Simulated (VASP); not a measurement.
Here is a VASP 6.6.1 calculation.

INCAR

```
  PREC = Accurate
  ENCUT = 520
  EDIFF = 1E-6
  ISMEAR = 0
  SIGMA = 0.05
  LREAL = False
  LASPH = True
  NELM = 80
  ALGO = Normal
  ISIF = 2
  LWAVE = False
  LCHARG = False
  NBANDS = 20
```

Contents of KPOINTS:

```
regular mesh
0
Gamma
  12 12 12
```

File POSCAR:

```
SnO2
1.0
    1.6170930752      0.9336291223      4.8005925840
   -1.6170930752      0.9336291223      4.8005925840
    0.0000000000     -1.8672582446      4.8005925840
Sn O
1 2
Direct
    0.5077299199      0.4922700801      0.5000000000
    0.2371700000      0.2371700000      0.2371700000
    0.7628300000      0.7628300000      0.7628300000
```

Potentials or basis: VASP PAW LDA potentials, release 64 (Sn_d, O).

Launch:

```bash
$ cat potpaw_LDA.64/Sn_d/POTCAR potpaw_LDA.64/O/POTCAR > POTCAR
$ mpirun -np 1 vasp_std > vasp.out
```

Question: Predict the largest force.

Answer: 0.630 eV/Å.

Question: What does it give for the band gap on the k mesh?

Answer: 1.77 eV (least direct gap 1.90 eV).

Question: What does it give for the pressure?

Answer: -8.4 GPa.

Forces in eV/Å, atoms in the order of the input:
```
Sn  -0.309  0.000  0.000
O    0.154  0.008 -0.611
O    0.154 -0.008  0.611
```

Caveat: the cell differs from its parent crystal (all Sn atoms moved +0.025 Å, as atom 1 along Cartesian [1 0 0]); the cell stands under tension; spin-orbit coupling is left out, which moves the levels of the heavy elements. A k mesh can miss the band edges.

The LDA single point behind this (3 atoms in its input) took 5 min of wall time on one MPI rank of Intel Xeon 6975P-C (Granite Rapids). The host was shared with other jobs, which can slow a run.
